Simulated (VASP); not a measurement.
Runs of VASP 6.6.1 on RaTe. The structure is that of space group P-6m2 (No. 187), or close to it. The cells are those of the table. 

```tsv
cell	k mesh	gap on the mesh (eV)	pressure (GPa)
a = 5.194, b = 5.194, c = 4.622 Å, angles 90.0, 90.0, 120.0°, 2 atoms	4 × 4 × 4	(a)	-3.3
a = 5.332, b = 5.332, c = 4.745 Å, angles 90.0, 90.0, 120.0°, 2 atoms	4 × 4 × 4	1.13	-4.1
a = 5.171, b = 5.171, c = 5.046 Å, angles 90.0, 90.0, 120.0°, 2 atoms	4 × 4 × 4	1.12	-4.3
a = 4.846, b = 4.846, c = 4.454 Å, angles 90.0, 90.0, 120.0°, 2 atoms	6 × 6 × 6	1.45	0.0
a = 4.812, b = 4.812, c = 4.423 Å, angles 90.0, 90.0, 120.0°, 2 atoms	6 × 6 × 6	(b)	0.6
```

Alike in all rows: task single point; level PBEsol; potentials or basis VASP PAW PBE potentials, release 64 (Ra_sv, Te); no spin polarisation; cutoff (eV) 500; smearing gaussian 0.05 eV.

Fill in the values left out.

(a) 1.28; (b) 1.42.

Caveats: the PAW data sets were made with another functional, which shifts forces and pressure a little; spin-orbit coupling is left out, which moves the levels of the heavy elements; the cell stands under tension (at least some runs).

A k mesh can miss the band edges, and the runs leave out spin-orbit coupling on Ra, Te.

Time and hardware: 5 timed runs behind this (PBEsol single point; inputs of 2 atoms) needed 35 to 51 s of wall time each (median 40 s), on one MPI rank of Intel Xeon 8259CL. Launch command: `mpirun -np 1 vasp_std > vasp.out`. The hosts were shared, so the times are rough.
